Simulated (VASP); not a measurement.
Here is a VASP 6.6.1 calculation.

File POSCAR:

```
Na2IrBr
1.0
    4.0954246400      0.0000000000      0.0000000000
    0.0000000000      6.9805318800      0.0000000000
    0.0000000000     -2.3928704200      6.6723523400
Na Ir Br
4 2 2
Direct
    0.0203700000      0.7684200000      0.2553700000
    0.5212100000      0.7679700000      0.7536400000
    0.0212100000      0.2320300000      0.7463600000
    0.5203700000      0.2315800000      0.2446300000
    0.5201300000      0.5007300000      0.0003400000
    0.0201300000      0.4992700000      0.4996600000
    0.0216200000      0.9994500000      0.9995400000
    0.5216200000      0.0005500000      0.5004600000
```

INCAR.step1

```
SYSTEM = Na2IrBr
ALGO = Normal ; EDIFF = 1E-4
ENCUT = 520 ; GGA = PE
ISMEAR = -1 ; LASPH = .True.
LCHARG = .False. ; LREAL = .False.
LWAVE = .True. ; NBANDS = 40
NELM = 100 ; PREC = Accurate
SIGMA = 0.0393
```

File INCAR.step2:

```
SYSTEM = Na2IrBr
ALGO = Normal ; EDIFF = 1E-6
ENCUT = 520 ; ISIF = 2
ISMEAR = -1 ; ISTART = 1
LASPH = .True. ; LCHARG = .False.
LMIXTAU = .True. ; LREAL = .False.
LWAVE = .False. ; METAGGA = R2SCAN
NBANDS = 40 ; NELM = 100
PREC = Accurate ; SIGMA = 0.0393
```

File KPOINTS:

```
k-points
0
Gamma
  5 3 3
  0 0 0
```

Potentials or basis: VASP PAW PBE potentials, release 64 (Na_pv, Ir, Br).

Command:

```sh
$ cat potpaw_PBE.64/Na_pv/POTCAR potpaw_PBE.64/Ir/POTCAR potpaw_PBE.64/Br/POTCAR > POTCAR
$ cp INCAR.step1 INCAR
$ mpirun -np 1 vasp_std > vasp.out
$ cp INCAR.step2 INCAR
$ mpirun -np 1 vasp_std > vasp.out
```

**Question.** Predict the pressure.

**Answer.** 0.4 GPa.

**Question.** What does it give for the band gap on the k mesh?

**Answer.** Zero (bands 30 and 31 overlap by 0.16 eV).

**Question.** Estimate the largest force.

**Answer.** 0.085 eV/Å.

Stress tensor (GPa, compression positive):
```
-2.29  0.00  0.00
 0.00  4.62  2.47
 0.00  2.47 -1.03
```

Caveat: the stress differs along the axes, from -2 to 5 GPa; the PAW data sets were made with another functional, which shifts forces and pressure a little; spin-orbit coupling is left out, which moves the levels of the heavy elements.

Timing: the r2SCAN single point behind this (8 atoms in its input) needed 5.4 min of wall time on one MPI rank of AMD EPYC 9R45 (Zen 5). The host was shared with other jobs.
